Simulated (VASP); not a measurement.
# In15P17 (a cell with a defect) in VASP: single point with PBE

Aim: the single point of In15P17 (a cell with a defect) with PBE.

Program: VASP 6.6.1. These are calculated values, not measurements. Logs are shortened: lines on timing, memory, paths and dates and some standing lists are left out, and cuts for length are marked.

## Step 1: The cell of the first run

The cell holds a defect, 32 atoms: a = 10.233 Å, b = 10.233 Å, c = 10.233 Å, α = 109.47°, β = 109.47°, γ = 109.47°.

## Step 2: Single point, PBE, collinear spin

INCAR reads:

```
SYSTEM = In15P17
  PREC = Accurate
  ENCUT = 400
  EDIFF = 1E-6
  ISMEAR = -1
  SIGMA = 0.01
  LREAL = Auto
  LASPH = .True.
  NELM = 200
  ALGO = Normal
  ISIF = 2
  LWAVE = .False.
  LCHARG = .False.
  ISPIN = 2
  MAGMOM = 0.01 0.01 0.01 0.01 0.01 0.01 0.01 0.01 0.01 0.01 0.01 0.01 0.01 0.01 0.01 0.07 0.02 0.05 0.02 0.02 0.05 0.05 0.02 0.02 0.02 0.02 0.05 0.02 0.02 0.02 0.02 0.02
  LORBIT = 11
  NUPDOWN = 1.0
  GGA = PE
  NBANDS = 166
  NELECT = 279.0
  GGA_COMPAT = .False.
```

KPOINTS reads:

```
Automatic mesh
0
Gamma
  1 1 1
  0 0 0
```

POSCAR reads:

```
In15P17
1.0
   -5.9082634705      5.9082634705     -5.9082634705
    5.9082634705      5.9082634705      5.9082634705
    5.9082634705     -5.9082634705     -5.9082634705
In P
15 17
Direct
   -0.0003185321     -0.0002371248      0.0053911472
    0.0051581685      0.2501686390      0.7513498235
    0.0051538854      0.5006734645      0.5008503312
   -0.0002806305      0.7547591728      0.2504716379
    0.2501271444      0.0051110673      0.7513132182
    0.2500850659      0.5005956646      0.2558132156
    0.2501066848      0.7501707715      0.0009081800
    0.5006669506      0.0051485996      0.5008956856
    0.5006146303      0.2501544603      0.2558616233
    0.4952110398      0.4952457162     -0.0036088560
    0.4951315547      0.7455562118      0.7458921370
    0.7546667541     -0.0002867444      0.2503874018
    0.7500816614      0.2501452687      0.0008647056
    0.7456679727      0.4951823216      0.7458971665
    0.7500997607      0.7501421593      0.5008795111
    0.2501315826      0.2501595000      0.5008743874
    0.0006298776      0.0006489768      0.7537655374
    0.0226120789      0.2501836285      0.5008651587
    0.0006012921      0.5030881868      0.2513308469
   -0.0028051777      0.7477928242     -0.0015234879
    0.2502062076      0.0226872188      0.5009127520
    0.2501431724      0.2501810485      0.2733879011
    0.2501572290      0.4996790847      0.0032948423
    0.2501480834      0.7525791077      0.7504140072
    0.5030711975      0.0006605942      0.2513837675
    0.4995903709      0.2501719309      0.0032981374
    0.4776648481      0.4776129094      0.7283694879
    0.4995898301      0.7525413533      0.5008685112
    0.7476825536     -0.0027703242     -0.0015851986
    0.7526062987      0.2501730137      0.7503915696
    0.7525756340      0.4996433458      0.5008660520
    0.7477513675      0.7477884056      0.2480088761
```

Potentials or basis: VASP PAW PBE potentials, release 64 (In_d, P).

Run with:

```bash
$ cat potpaw_PBE.64/In_d/POTCAR potpaw_PBE.64/P/POTCAR > POTCAR
$ mpirun -np 1 vasp_gam > vasp.out
```

OUTCAR:

```text
SYSTEM = In15P17
   PREC = Accurate
   ENCUT = 400
   EDIFF = 1E-6
   ISMEAR = -1
   LREAL = Auto
   LASPH = .True.
   NELM = 200
   ISIF = 2
   ISPIN = 2
   LORBIT = 11
   NUPDOWN = 1.0
   GGA = PE
   NELECT = 279.0

 ion  position               nearest neighbor table
   1  1.000  1.000  0.005-  29 2.55  20 2.55  17 2.58  22 2.63
   2  0.005  0.250  0.751-  17 2.55  23 2.55  30 2.58  18 2.63
   3  0.005  0.501  0.501-  19 2.55  24 2.55  31 2.58  18 2.63
   4  1.000  0.755  0.250-  32 2.55  20 2.55  19 2.58  21 2.63
   5  0.250  0.005  0.751-  17 2.55  26 2.55  24 2.58  21 2.63
   6  0.250  0.501  0.256-  19 2.55  28 2.55  23 2.58  22 2.63
[... 24 lines left out ...]
  31  0.753  0.500  0.501-   9 2.55  14 2.55  15 2.57   3 2.58
  32  0.748  0.748  0.248-   4 2.55  12 2.55  15 2.57  10 2.58

  LATTYP: Found a body centered cubic cell.
 ALAT       =    11.8165269410

  Lattice vectors:

 A1 = (  -5.9082634705,   5.9082634705,  -5.9082634705)
 A2 = (   5.9082634705,   5.9082634705,   5.9082634705)
 A3 = (   5.9082634705,  -5.9082634705,  -5.9082634705)

Analysis of symmetry for initial positions (statically):
=====================================================================
 Subroutine PRICEL returns:
 Original cell was already a primitive cell.

 Routine SETGRP: Setting up the symmetry group for a
 body centered cubic supercell.

 Subroutine GETGRP returns: Found  1 space group operations
 (whereof  1 operations were pure point group operations)
 out of a pool of 48 trial point group operations.

The static configuration has the point symmetry C_1 .

Analysis of symmetry for dynamics (positions and initial velocities):
=====================================================================
 Subroutine PRICEL returns:
 Original cell was already a primitive cell.

 Routine SETGRP: Setting up the symmetry group for a
 body centered cubic supercell.

 Subroutine GETGRP returns: Found  1 space group operations
 (whereof  1 operations were pure point group operations)
 out of a pool of 48 trial point group operations.

The dynamic configuration has the point symmetry C_1 .

Analysis of structural, dynamic, and magnetic symmetry:
=====================================================================
 Subroutine PRICEL returns:
 Original cell was already a primitive cell.

 Routine SETGRP: Setting up the symmetry group for a
 body centered cubic supercell.

 Subroutine GETGRP returns: Found  1 space group operations
 (whereof  1 operations were pure point group operations)
[... 180 lines left out ...]
  ext. energy  EPLUGINS =         0.00000000
  ---------------------------------------------------
  free energy    TOTEN  =      -138.29948864 eV

  energy without entropy =     -138.29942995  energy(sigma->0) =     -138.29945929

 E-fermi :   4.8952     XC(G=0):  -9.0882

 val. band max:        4.8766721509   @ k =   0.0000   0.0000   0.0000
 cond. band min:       4.9762153000   @ k =   0.0000   0.0000   0.0000
 fundamental gap:      0.0995431491
 Fermi energy:         5.1379518112

 spin component 1

 k-point     1 :       0.0000    0.0000    0.0000
  band No.  band energies     occupation
      1      -9.4277      1.00000
      2      -9.4277      1.00000
      3      -9.4276      1.00000
      4      -9.4168      1.00000
      5      -9.3835      1.00000
      6      -9.3835      1.00000
[... 143 lines left out ...]
    150       7.2974      0.00000
    151       7.7634      0.00000
 Fermi energy:         4.8952405397

 spin component 2

 k-point     1 :       0.0000    0.0000    0.0000
  band No.  band energies     occupation
      1      -9.4205      1.00000
      2      -9.4205      1.00000
      3      -9.4204      1.00000
      4      -9.4060      1.00000
      5      -9.3766      1.00000
      6      -9.3766      1.00000
[... 143 lines left out ...]
    150       7.3166      0.00000
    151       7.7907      0.00000
 [bands above 151 left out]

------------------------ aborting loop because EDIFF is reached ----------------------------------------

  FORCE on cell =-STRESS in cart. coord.  units (eV):
  Direction    XX          YY          ZZ          XY          YZ          ZX
  --------------------------------------------------------------------------------------
  -------------------------------------------------------------------------------------
  Total       -3.9669749     -3.9638321     -3.9677882     -0.0010884      0.0019698      0.0002892
  in kB       -7.7042520     -7.6981484     -7.7058316     -0.0021137      0.0038255      0.0005617
  external PRESSURE =      -7.7027440 kB  Pullay stress =       0.0000000 kB

 VOLUME and BASIS-vectors are now :
 -----------------------------------------------------------------------------
  energy-cutoff  :      400.00
  volume of cell :      824.97
      direct lattice vectors                 reciprocal lattice vectors
    -5.908263470  5.908263470 -5.908263470     0.000000000  0.084627235 -0.084627235
     5.908263470  5.908263470  5.908263470     0.084627235  0.084627235  0.000000000
     5.908263470 -5.908263470 -5.908263470     0.084627235  0.000000000 -0.084627235

 POSITION                                       TOTAL-FORCE (eV/Angst)
 -----------------------------------------------------------------------------------
      0.03233     11.78139     -0.03137        -0.063343     -0.078945      0.062206
      5.88676     -2.93063     -2.99159         0.062961     -0.062383     -0.076668
      5.88682      0.02941     -0.03150         0.063971      0.076815      0.062556
      0.03256      8.88607     -2.92714        -0.064910     -0.063744      0.077900
      2.99134     -2.93094     -5.88658         0.078778     -0.062579     -0.064258
      2.99149      2.92381     -0.03133         0.078233      0.063323      0.062733
[... 24 lines left out ...]
      1.46486      4.43919     -4.45364        -0.039167      0.071911     -0.039726
      1.46552      7.37074     -1.46508        -0.041203     -0.070483      0.041246
 -----------------------------------------------------------------------------------
    total drift:                                0.002404     -0.000189     -0.000500

  FREE ENERGIE OF THE ION-ELECTRON SYSTEM (eV)
  ---------------------------------------------------
  free  energy   TOTEN  =      -138.2994886398 eV

  energy  without entropy=     -138.2994299450  energy(sigma->0) =     -138.29945929

 total charge

# of ion       s       p       d       tot
------------------------------------------
    1        0.823   0.714   9.895  11.432
    2        0.823   0.714   9.895  11.432
    3        0.823   0.714   9.895  11.432
    4        0.823   0.714   9.895  11.432
    5        0.823   0.714   9.895  11.432
    6        0.823   0.714   9.895  11.432
[... 24 lines left out ...]
   31        1.023   1.492   0.000   2.515
   32        1.023   1.492   0.000   2.515
--------------------------------------------------
tot         29.842  35.616 148.433 213.891

 magnetization (x)

# of ion       s       p       d       tot
------------------------------------------
    1        0.016   0.001   0.000   0.017
    2        0.016   0.001   0.000   0.017
    3        0.016   0.001   0.000   0.017
    4        0.016   0.001   0.000   0.017
    5        0.016   0.001   0.000   0.017
    6        0.016   0.001   0.000   0.017
[... 24 lines left out ...]
   31        0.013  -0.000   0.000   0.013
   32        0.013  -0.000   0.000   0.013
--------------------------------------------------
tot          0.574   0.086   0.001   0.660
```

OSZICAR:

```text
N       E                     dE             d eps       ncg     rms          rms(c)
DAV:   1     0.386691456183E+04    0.38669E+04   -0.10710E+05   672   0.184E+03
DAV:   2     0.723327105542E+03   -0.31436E+04   -0.30772E+04   664   0.558E+02
DAV:   3    -0.414825681708E+02   -0.76481E+03   -0.71646E+03   732   0.248E+02
DAV:   4    -0.140143679086E+03   -0.98661E+02   -0.95889E+02   824   0.865E+01
DAV:   5    -0.144642458555E+03   -0.44988E+01   -0.44608E+01   832   0.172E+01    0.274E+01
DAV:   6    -0.138626464189E+03    0.60160E+01   -0.13531E+01   880   0.176E+01    0.126E+01
DAV:   7    -0.138314207329E+03    0.31226E+00   -0.76136E+00   992   0.600E+00    0.529E+00
DAV:   8    -0.138281867971E+03    0.32339E-01   -0.54349E-01   896   0.309E+00    0.410E+00
DAV:   9    -0.138296388453E+03   -0.14520E-01   -0.18592E-01   960   0.104E+00    0.181E+00
DAV:  10    -0.138294658128E+03    0.17303E-02   -0.31627E-02   912   0.692E-01    0.872E-01
DAV:  11    -0.138298319888E+03   -0.36618E-02   -0.10112E-02   824   0.223E-01    0.301E-01
DAV:  12    -0.138299051103E+03   -0.73121E-03   -0.12016E-03   936   0.949E-02    0.178E-01
DAV:  13    -0.138299429440E+03   -0.37834E-03   -0.54999E-04   808   0.561E-02    0.278E-02
DAV:  14    -0.138299470386E+03   -0.40946E-04   -0.65171E-05   856   0.273E-02    0.221E-02
DAV:  15    -0.138299481396E+03   -0.11010E-04   -0.87653E-06   640   0.999E-03    0.129E-02
DAV:  16    -0.138299487379E+03   -0.59832E-05   -0.57665E-06   560   0.531E-03    0.449E-03
DAV:  17    -0.138299488412E+03   -0.10330E-05   -0.19411E-06   528   0.467E-03    0.251E-03
DAV:  18    -0.138299488640E+03   -0.22784E-06   -0.22674E-07   368   0.261E-03
   1 F= -.13829949E+03 E0= -.13829946E+03  d E =-.586948E-04  mag=     1.0000
```

stdout:

```text
POSCAR found type information on POSCAR InP
 POSCAR found :  2 types and      32 ions
 scaLAPACK will be used
 LDA part: xc-table for (Slater+PW92), standard interpolation
 POSCAR, INCAR and KPOINTS ok, starting setup
 FFT: planning ... GRIDC
 FFT: planning ... GRID_SOFT
 FFT: planning ... GRID
 WAVECAR not read
 entering main loop
 the old and the new charge density differ
 old charge density:   280.00000 new  279.00000
    0.274E+01
```

Run time: 8.9 min. Hardware: 1 thread of Oxide Virtual Turin-like, shared host; peak memory 0.89 GiB.

What came out:

```
Free energy                                           : -138.2995 eV
Largest force                                         : 0.543 eV/Å
Net moment                                            : 1.00 μB per cell
Site moments                                          : In +0.02; P +0.07, +0.01, +0.04 (each value once) μB
Valence electrons inside the program's atomic spheres : In 11.43; P 2.33, 2.52, 2.48 (each value once)
```

Forces on the atoms (eV/Å):
```
In  -0.063 -0.079  0.062
In   0.063 -0.062 -0.077
In   0.064  0.077  0.063
In  -0.065 -0.064  0.078
In   0.079 -0.063 -0.064
In   0.078  0.063  0.063
In   0.000  0.000  0.000
In  -0.063  0.078 -0.063
In  -0.063  0.062 -0.077
In   0.063 -0.079 -0.063
In   0.064  0.065  0.079
In  -0.077 -0.064  0.063
In   0.000  0.000  0.001
In  -0.078  0.064 -0.063
In   0.000 -0.001  0.000
P    0.001 -0.001  0.000
P    0.040 -0.071 -0.041
P   -0.313  0.314 -0.314
P    0.041  0.042  0.071
P   -0.072 -0.041  0.041
P    0.313  0.313  0.313
P    0.312 -0.312 -0.313
P    0.071 -0.041 -0.042
P    0.071  0.041  0.042
P   -0.072  0.042 -0.040
P    0.040 -0.040 -0.071
P   -0.312 -0.313  0.313
P    0.041  0.071  0.040
P   -0.042 -0.041  0.071
P   -0.041  0.040 -0.072
P   -0.039  0.072 -0.040
P   -0.041 -0.070  0.041
```

Caveat: the k points lie up to 0.75 Å⁻¹ apart; the cell carries a net charge on a neutralising background, which shifts energy and pressure; the cell is charged against a uniform background, so pressure and absolute levels hang on convention; spin-orbit coupling is left out, which moves the levels of the heavy elements; the total moment is fixed, so each spin has its own Fermi level.
